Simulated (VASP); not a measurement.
MoWSe3S (an interface model): single point with PBEsol

The system is MoWSe3S (an interface model).

```xyz
6
Lattice="3.2677 0.0000 0.0000 -1.6338 2.8299 0.0000 0.0000 0.0000 24.7600" Properties=species:S:1:pos:R:3 pbc="T T T"
Se    1.6338    0.9433    7.5247
Se    1.6338    0.9433   10.8771
Se    0.0000    1.8866   17.2401
W     0.0000    1.8866    9.2003
S     0.0000    1.8866   14.0467
Mo    1.6338    0.9433   15.5611
```

```
Program                : VASP 6.6.1
Task                   : single point
Functional             : PBEsol
Potentials or basis    : VASP PAW PBE potentials, release 64 (Se, W_sv, S, Mo_sv)
Cutoff                 : 400 eV
k mesh                 : 12 × 12 × 1
Occupations            : gaussian, width 0.04 eV
Spin                   : no spin polarisation
Dipole correction      : yes
Further INCAR settings : ALGO = Normal; EDIFF = 1e-06; NBANDS = 35; NELMDL = -8
```

| Quantity | Value |
| --- | --- |
| Largest force | 0.158 eV/Å |
| Band gap on the k mesh | 0.67 eV |

Forces in eV/Å, atoms in the order of the input:
```
Se   0.000  0.000 -0.026
Se   0.000  0.000  0.033
Se   0.000  0.000 -0.052
W    0.000  0.000 -0.010
S    0.000  0.000  0.158
Mo   0.000  0.000 -0.103
```

Levels at points of the mesh, in eV from the valence-band top:
```
           k point  band 22  band 23  band 24  band 25  band 26  band 27  band 28  band 29  band 30  band 31
(0.00, 0.00, 0.00)    -1.99    -1.15    -1.15    -0.79    -0.03     1.97     1.97     2.35     2.35     3.07
(0.50, 0.00, 0.00)    -2.20    -1.64    -1.44    -1.02    -0.83     1.21     1.65     2.55     2.84     2.88
```

It took 6.3 min on 1 thread of Intel Xeon 8481C (shared host), peak memory 0.35 GiB.

Caveat: the PAW data sets were made with another functional, which shifts forces and pressure a little; spin-orbit coupling is left out, which moves the levels of the heavy elements.
